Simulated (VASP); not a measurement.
# W in VASP: a series of runs

The runs below take W through single point, with PBE.

Everything below comes from runs of VASP 6.6.1. Logs are shortened: lines on timing, memory, paths and dates and some standing lists are left out, and cuts for length are marked.

## Step 1: The cell of the first run

It takes space group Fm-3m (No. 225, cubic). The conventional cell has a = 4.036 Å, b = 4.036 Å, c = 4.036 Å, α = 90.00°, β = 90.00°, γ = 90.00°. Within 3.8 Å of W (site symmetry m-3m) lie 12 W at 2.85 Å.

This isn't the form of W at room conditions, which is bcc.

## Step 2: Single point, PBE

File INCAR:

```
  ALGO = Normal
  EDIFF = 1E-7
  ENCUT = 520
  GGA = PE
  ISIF = 2
  ISMEAR = -1
  LASPH = True
  LCHARG = False
  LREAL = False
  LWAVE = False
  NBANDS = 13
  NELM = 80
  PREC = Accurate
  SIGMA = 0.05
```

File KPOINTS:

```
k-points
0
Gamma
  16 16 16
```

File POSCAR:

```
W
1.0
    0.0000000000      2.0182384195      2.0182384195
    2.0182384195      0.0000000000      2.0182384195
    2.0182384195      2.0182384195      0.0000000000
W
1
Direct
    0.0000000000      0.0000000000      0.0000000000
```

Potentials or basis: VASP PAW PBE potentials, release 64 (W_sv).

Run with:

```
$ cat potpaw_PBE.64/W_sv/POTCAR > POTCAR
$ mpirun -np 1 vasp_std > vasp.out
```

OUTCAR:

```text
EDIFF = 1E-7
   ENCUT = 520
   GGA = PE
   ISIF = 2
   ISMEAR = -1
   LASPH = True
   LREAL = False
   NELM = 80
   PREC = Accurate

 ion  position               nearest neighbor table
   1  0.000  0.000  0.000-

  LATTYP: Found a face centered cubic cell.
 ALAT       =     4.0364768390

  Lattice vectors:

 A1 = (   0.0000000000,   2.0182384195,   2.0182384195)
 A2 = (   2.0182384195,   0.0000000000,   2.0182384195)
 A3 = (   2.0182384195,   2.0182384195,   0.0000000000)

Analysis of symmetry for initial positions (statically):
=====================================================================
 Subroutine PRICEL returns:
 Original cell was already a primitive cell.

 Routine SETGRP: Setting up the symmetry group for a
 face centered cubic supercell.

 Subroutine GETGRP returns: Found 48 space group operations
 (whereof 48 operations were pure point group operations)
 out of a pool of 48 trial point group operations.

The static configuration has the point symmetry O_h .

Analysis of symmetry for dynamics (positions and initial velocities):
=====================================================================
 Subroutine PRICEL returns:
 Original cell was already a primitive cell.

 Routine SETGRP: Setting up the symmetry group for a
 face centered cubic supercell.

 Subroutine GETGRP returns: Found 48 space group operations
 (whereof 48 operations were pure point group operations)
 out of a pool of 48 trial point group operations.

The dynamic configuration has the point symmetry O_h .

 Subroutine INISYM returns: Found 48 space group operations
 (whereof 48 operations are pure point group operations),
 and found     1 'primitive' translations

----------------------------------------------------------------------------------------

                                     Primitive cell

  volume of cell :      16.4417

  direct lattice vectors                    reciprocal lattice vectors
     0.000000000  2.018238419  2.018238419    -0.247740800  0.247740800  0.247740800
     2.018238419  0.000000000  2.018238419     0.247740800 -0.247740800  0.247740800
     2.018238419  2.018238419  0.000000000     0.247740800  0.247740800 -0.247740800

  length of vectors
     2.854220145  2.854220145  2.854220145     0.429099652  0.429099652  0.429099652

  position of ions in fractional coordinates (direct lattice)
     0.000000000  0.000000000  0.000000000

  ion indices of the primitive-cell ions
   primitive index   ion index
                 1           1

[... 80 lines left out ...]
   TEBEG  =    0.0;   TEEND  =   0.0 temperature during run
   PSTRESS=    0.0 pullay stress
   NELECT =      14.0000    total number of electrons
   NUPDOWN=      -1.0000    fix difference up-down
   EMIN   =  10.00;   EMAX   =-10.00  energy-range for DOS
   EFERMI =   0.00;   METHOD = LEGACY
   ISMEAR =    -1;   SIGMA  =   0.05  broadening in eV -4-tet -1-fermi 0-gaus
   EFERMI_NEDOS =   21; number of points for ismear=-14 and -15
   IALGO  =     38    algorithm
   IMIX   =      4    mixing-type and parameters
     AMIX     =   0.40;   BMIX     =  1.00
     AMIX_MAG =   1.60;   BMIX_MAG =  1.00
  volume/ion in A,a.u.               =      16.44       110.95
  Fermi-wavevector in a.u.,A,eV,Ry     =   1.551678  2.932247 32.758826  2.407706
  Thomas-Fermi vector in A             =   2.656163
   LORBIT       =      0    0 simple, 1 ext, 2 COOP (PROOUT), +10 PAW based schemes
   GGA     = PE    functional components
   LHFCALC =     F    Hartree Fock is set to
   AEXX    =    0.0000 exact exchange contribution
   IVDW    =     0    specifies the selected vdW correction
   LEPSILON=     F    determine dielectric tensor
   LRPA    =     F    only Hartree local field effects (RPA)
 non-spin polarized calculation
  energy-cutoff  :      520.00
  volume of cell :       16.44
 maximum number of plane-waves:       459
 NGX is ok and might be reduce to    24
   NGX = 11   NGY = 11   NGZ = 11

 number of electron      14.0000002 magnetization

 Free energy of the ion-electron system (eV)
  ---------------------------------------------------
  ext. energy  EPLUGINS =         0.00000000
  ---------------------------------------------------
  free energy    TOTEN  =       -12.47519048 eV

  energy without entropy =      -12.46443943  energy(sigma->0) =      -12.46981496

 E-fermi :  10.4724     XC(G=0): -13.4244

 val. band max:       10.4558392594   @ k =   0.1250   0.1250   0.0000
 cond. band min:      10.4724435925   @ k =   0.1875   0.1250   0.0625
 fundamental gap:      0.0166043331
 Fermi energy:        10.4724216752

 k-point     1 :       0.0000    0.0000    0.0000
  band No.  band energies     occupation
      1     -63.2073      2.00000
      2     -26.8411      2.00000
      3     -26.8411      2.00000
      4     -26.8411      2.00000
      5       1.4808      2.00000
      6       9.9109      1.99997
      7       9.9109      1.99997
      8       9.9109      1.99997
      9      13.0288      0.00000
     10      13.0288      0.00000
     11      23.2478      0.00000
     12      28.4568      0.00000
     13      28.4568      0.00000
[... 354 lines left out ...]
  band No.  band energies     occupation
      1     -63.1969      2.00000
      2     -26.9523      2.00000
      3     -26.8738      2.00000
      4     -26.8490      2.00000
      5       1.9309      2.00000
      6       9.5544      2.00000
      7      10.1061      1.99869
      8      10.1495      1.99687
      9      12.6712      0.00000
     10      13.0319      0.00000
     11      24.1366      0.00000
     12      27.0621      0.00000
     13      28.7861      0.00000

 [... further k-points ...]

------------------------ aborting loop because EDIFF is reached ----------------------------------------

  FORCE on cell =-STRESS in cart. coord.  units (eV):
  Direction    XX          YY          ZZ          XY          YZ          ZX
  --------------------------------------------------------------------------------------
  -------------------------------------------------------------------------------------
  Total        0.0475508      0.0475508      0.0475508     -0.0000000     -0.0000000      0.0000000
  in kB        4.6336231      4.6336231      4.6336231     -0.0000000     -0.0000000      0.0000000
  external PRESSURE =       4.6336231 kB  Pullay stress =       0.0000000 kB

 VOLUME and BASIS-vectors are now :
 -----------------------------------------------------------------------------
  energy-cutoff  :      520.00
  volume of cell :       16.44
      direct lattice vectors                 reciprocal lattice vectors
     0.000000000  2.018238419  2.018238419    -0.247740800  0.247740800  0.247740800
     2.018238419  0.000000000  2.018238419     0.247740800 -0.247740800  0.247740800
     2.018238419  2.018238419  0.000000000     0.247740800  0.247740800 -0.247740800

 POSITION                                       TOTAL-FORCE (eV/Angst)
 -----------------------------------------------------------------------------------
      0.00000      0.00000      0.00000        -0.000000      0.000000      0.000000
 -----------------------------------------------------------------------------------
    total drift:                               -0.000000      0.000000     -0.000000

  FREE ENERGIE OF THE ION-ELECTRON SYSTEM (eV)
  ---------------------------------------------------
  free  energy   TOTEN  =       -12.4751904845 eV

  energy  without entropy=      -12.4644394334  energy(sigma->0) =      -12.46981496
```

OSZICAR:

```text
N       E                     dE             d eps       ncg     rms          rms(c)
DAV:   1     0.849700480949E+02    0.84970E+02   -0.74647E+03  3775   0.122E+03
DAV:   2    -0.114097717454E+02   -0.96380E+02   -0.92689E+02  4115   0.316E+02
DAV:   3    -0.130897029713E+02   -0.16799E+01   -0.16735E+01  4175   0.403E+01
DAV:   4    -0.130972504832E+02   -0.75475E-02   -0.75470E-02  4180   0.296E+00
DAV:   5    -0.130973164476E+02   -0.65964E-04   -0.65964E-04  4270   0.262E-01    0.189E+01
DAV:   6    -0.126003552538E+02    0.49696E+00   -0.42871E-01  4030   0.866E+00    0.735E+00
DAV:   7    -0.124793149639E+02    0.12104E+00   -0.20276E-01  4200   0.561E+00    0.545E-01
DAV:   8    -0.124752132892E+02    0.41017E-02   -0.39796E-03  3810   0.817E-01    0.648E-02
DAV:   9    -0.124751906202E+02    0.22669E-04   -0.89314E-05  4515   0.110E-01    0.394E-02
DAV:  10    -0.124751898997E+02    0.72055E-06   -0.11166E-05  3990   0.439E-02    0.540E-03
DAV:  11    -0.124751905933E+02   -0.69362E-06   -0.19222E-07  3574   0.566E-03    0.702E-04
DAV:  12    -0.124751904704E+02    0.12292E-06   -0.10185E-08  2240   0.121E-03    0.708E-05
DAV:  13    -0.124751904845E+02   -0.14131E-07   -0.80686E-10  1945   0.369E-04
   1 F= -.12475190E+02 E0= -.12469815E+02  d E =-.107511E-01
```

Wall time 25 s (1 thread of Intel Xeon 8259CL, shared host); peak memory 0.16 GiB.

What came out:

* Free energy: -12.4752 eV
* Pressure: 0.5 GPa
* Band gap on the k mesh: zero (bands 7 and 8 overlap by 3.59 eV)

Caveat: spin-orbit coupling is left out, which moves the levels of the heavy elements.

## Step 3: Single point, PBE (z stretched by -1.5 % at fixed volume)

File INCAR:

```
SYSTEM = W
ALGO = Normal
EDIFF = 1E-6
ENCUT = 520
GGA = PE
ISIF = 2
ISMEAR = -1
LASPH = .TRUE.
LCHARG = .FALSE.
LREAL = .FALSE.
LWAVE = .FALSE.
NBANDS = 13
NELM = 60
PREC = Accurate
SIGMA = 0.05
```

File KPOINTS:

```
k-points
0
G
  16 16 16
  0 0 0
```

File POSCAR:

```
W
1.0
    0.0000000000      2.0335476534      1.9879648432
    2.0335476534      0.0000000000      1.9879648432
    2.0335476534      2.0335476534      0.0000000000
W
1
Direct
    0.0000000000      0.0000000000      0.0000000000
```

Potentials or basis: VASP PAW PBE potentials, release 64 (W_sv).

Run with:

```
$ cat potpaw_PBE.64/W_sv/POTCAR > POTCAR
$ mpirun -np 1 vasp_std > vasp.out
```

OUTCAR:

```text
SYSTEM = W
   EDIFF = 1E-6
   ENCUT = 520
   GGA = PE
   ISIF = 2
   ISMEAR = -1
   LASPH = .TRUE.
   LREAL = .FALSE.
   NELM = 60
   PREC = Accurate

 ion  position               nearest neighbor table
   1  0.000  0.000  0.000-

  LATTYP: Found a body centered tetragonal cell.
 ALAT       =     2.8758706712
 C/A-ratio  =     1.3825133815

  Lattice vectors:

 A1 = (   0.0000000000,  -2.0335476534,  -1.9879648432)
 A2 = (   0.0000000000,   2.0335476534,  -1.9879648432)
 A3 = (   2.0335476534,   0.0000000000,   1.9879648432)

Analysis of symmetry for initial positions (statically):
=====================================================================
 Subroutine PRICEL returns:
 Original cell was already a primitive cell.

 Routine SETGRP: Setting up the symmetry group for a
 body centered tetragonal supercell.

 Subroutine GETGRP returns: Found 16 space group operations
 (whereof 16 operations were pure point group operations)
 out of a pool of 16 trial point group operations.

The static configuration has the point symmetry D_4h.
[... 167 lines left out ...]
  band No.  band energies     occupation
      1     -63.2123      2.00000
      2     -26.8514      2.00000
      3     -26.8514      2.00000
      4     -26.8334      2.00000
      5       1.4811      2.00000
      6       9.8146      2.00000
      7       9.8146      2.00000
      8      10.1106      1.99900
      9      12.8033      0.00000
     10      13.2385      0.00000
     11      23.2560      0.00000
     12      28.2083      0.00000
     13      28.2083      0.00000
[... 354 lines left out ...]
  band No.  band energies     occupation
      1     -63.2021      2.00000
      2     -26.9573      2.00000
      3     -26.8670      2.00000
      4     -26.8609      2.00000
      5       1.9250      2.00000
      6       9.4909      2.00000
      7      10.0091      1.99987
      8      10.3322      1.91923
      9      12.4704      0.00000
     10      13.2047      0.00000
     11      24.1297      0.00000
     12      27.0036      0.00000
     13      29.2645      0.00000

 [... further k-points ...]

------------------------ aborting loop because EDIFF is reached ----------------------------------------

  FORCE on cell =-STRESS in cart. coord.  units (eV):
  Direction    XX          YY          ZZ          XY          YZ          ZX
  --------------------------------------------------------------------------------------
  -------------------------------------------------------------------------------------
  Total        0.3190877      0.3190877     -0.4765372      0.0000000     -0.0000000      0.0000000
  in kB       31.0937637     31.0937637    -46.4365516      0.0000000     -0.0000000      0.0000000
  external PRESSURE =       5.2503253 kB  Pullay stress =       0.0000000 kB

 VOLUME and BASIS-vectors are now :
 -----------------------------------------------------------------------------
  energy-cutoff  :      520.00
  volume of cell :       16.44
      direct lattice vectors                 reciprocal lattice vectors
     0.000000000  2.033547653  1.987964843    -0.245875723  0.245875723  0.251513502
     2.033547653  0.000000000  1.987964843     0.245875723 -0.245875723  0.251513502
     2.033547653  2.033547653  0.000000000     0.245875723  0.245875723 -0.251513502

 POSITION                                       TOTAL-FORCE (eV/Angst)
 -----------------------------------------------------------------------------------
      0.00000      0.00000      0.00000         0.000000      0.000000      0.000000
 -----------------------------------------------------------------------------------
    total drift:                               -0.000000      0.000000      0.000000

  FREE ENERGIE OF THE ION-ELECTRON SYSTEM (eV)
  ---------------------------------------------------
  free  energy   TOTEN  =       -12.4813883088 eV

  energy  without entropy=      -12.4713895837  energy(sigma->0) =      -12.47638895
```

OSZICAR:

```text
N       E                     dE             d eps       ncg     rms          rms(c)
DAV:   1     0.846779847805E+02    0.84678E+02   -0.74929E+03  9111   0.122E+03
DAV:   2    -0.114239729376E+02   -0.96102E+02   -0.92571E+02 10129   0.316E+02
DAV:   3    -0.130969205119E+02   -0.16729E+01   -0.16631E+01 10054   0.402E+01
DAV:   4    -0.131043056722E+02   -0.73852E-02   -0.73848E-02 10099   0.295E+00
DAV:   5    -0.131043710564E+02   -0.65384E-04   -0.65384E-04 10214   0.262E-01    0.189E+01
DAV:   6    -0.126071788833E+02    0.49719E+00   -0.42889E-01  9714   0.867E+00    0.735E+00
DAV:   7    -0.124856103750E+02    0.12157E+00   -0.20387E-01 10199   0.562E+00    0.549E-01
DAV:   8    -0.124813973813E+02    0.42130E-02   -0.39362E-03  9224   0.807E-01    0.621E-02
DAV:   9    -0.124813885354E+02    0.88459E-05   -0.78721E-05 10919   0.103E-01    0.424E-02
DAV:  10    -0.124813875711E+02    0.96430E-06   -0.10334E-05  9739   0.424E-02    0.674E-03
DAV:  11    -0.124813883088E+02   -0.73775E-06   -0.15054E-07  6042   0.498E-03
   1 F= -.12481388E+02 E0= -.12476389E+02  d E =-.999873E-02
```

Wall time 54 s (1 thread of Intel Xeon 8259CL, shared host); peak memory 0.19 GiB.

What came out:

- Free energy: -12.4814 eV
- Pressure: 0.5 GPa
- Band gap on the k mesh: zero (bands 7 and 8 overlap by 3.85 eV)

Caveat: spin-orbit coupling is left out, which moves the levels of the heavy elements.
